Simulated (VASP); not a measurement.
Here is a VASP 6.6.1 calculation.

File INCAR:

```
SYSTEM = I
ALGO = Normal
EDIFF = 1E-7
EDIFFG = -0.005
ENCUT = 500
GGA = PE
GGA_COMPAT = .FALSE.
IBRION = 2
ISIF = 3
ISMEAR = -1
LASPH = .TRUE.
LCHARG = .FALSE.
LREAL = .FALSE.
LWAVE = .FALSE.
NELM = 120
NELMIN = 4
NSW = 60
PREC = Accurate
PSTRESS = 0.49
SIGMA = 0.1
```

KPOINTS

```
k-points
0
G
  13 13 13
  0 0 0
```

The input POSCAR:

```
I
1.0
   -2.0655968217      2.0655968217      2.0655968217
    2.0655968217     -2.0655968217      2.0655968217
    2.0655968217      2.0655968217     -2.0655968217
I
1
Direct
    0.0000000000      0.0000000000      0.0000000000
```

Potentials or basis: VASP PAW PBE potentials, release 64 (I).

The run is started by

```sh
$ cat potpaw_PBE.64/I/POTCAR > POTCAR
$ mpirun -np 1 vasp_std > vasp.out
```

Estimate the relaxed cell.

a = 3.604 Å, b = 3.604 Å, c = 3.604 Å, α = 109.47°, β = 109.47°, γ = 109.47°.

What does it give for the space group after relaxing (to 0.1 Å)?

Im-3m (No. 229).

What does it give for the relaxed volume?

36.04 Å³/atom.

Final structure:
```
CELL_PARAMETERS angstrom
-2.08092 2.08092 2.08092
2.08092 -2.08092 2.08092
2.08092 2.08092 -2.08092
ATOMIC_POSITIONS crystal
I 0.00000 0.00000 0.00000
```

Caveat: the cell is relaxed towards a set pressure, so the run minimises the enthalpy, not the energy; an odd number of electrons without spin polarisation forces a metal; a magnetic or distorted state may lie lower.

The PBE cell relaxation behind this took 47 s on one MPI rank of Intel Xeon 8481C. The host was shared, so the time is rough.
